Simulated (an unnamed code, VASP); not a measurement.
**PN in VASP and in the unnamed code**

```
P N
1.0
     2.64299    0.00000    0.00000
     0.00000    2.64299    0.00000
     0.00000    0.00000    2.64299
P N
1 1
Direct
  0.00000 0.00000 0.00000
  0.50000 0.50000 0.50000
```

Change from the starting cell: species swapped into the LaAg type (Pm-3m, No. 221).

Alike in both runs: functional PBE; dispersion D3(BJ); k mesh 20 × 20 × 20; occupations gaussian, width 0.1 eV; no spin polarisation.

The unnamed code relaxed the structure, and its values are those at the end. VASP's run is a single point on that final structure, the one shown.

```csv
,VASP,unnamed code
version,VASP 6.6.1,unnamed code
potentials or method,"VASP PAW PBE potentials, release 64 (P, N)","scalar-relativistic, plane waves, PAW"
plane-wave cutoff (eV),600,420
valence electrons in the cell,10,10
```

```csv
,VASP,unnamed code,unnamed code less VASP
gap on the k mesh at the Fermi level (eV),none,none,-
pressure (GPa),-0.4,0.0,+0.44
```

A gap of «none» marks a metal or a gap that the smearing closes.

Time and hardware:

|  | VASP | unnamed code |
| --- | --- | --- |
| wall time | not given | 26 s |
| run on | 1 core | 1 thread |
| processor | Intel Xeon (Emerald Rapids) | Arm Neoverse N1 |
| launch command | `mpirun -np 1 vasp_std > vasp.out` | `dft run input.yaml --threads 1 --pin off --max-ram 2560MiB --backend cpu --events-out ev --progress --plain --runs-dir out` |

Each time is that of a single run on a shared host, so it is rough. The unnamed code's time covers its whole relaxation, of 4 steps. The unnamed code was a development build.
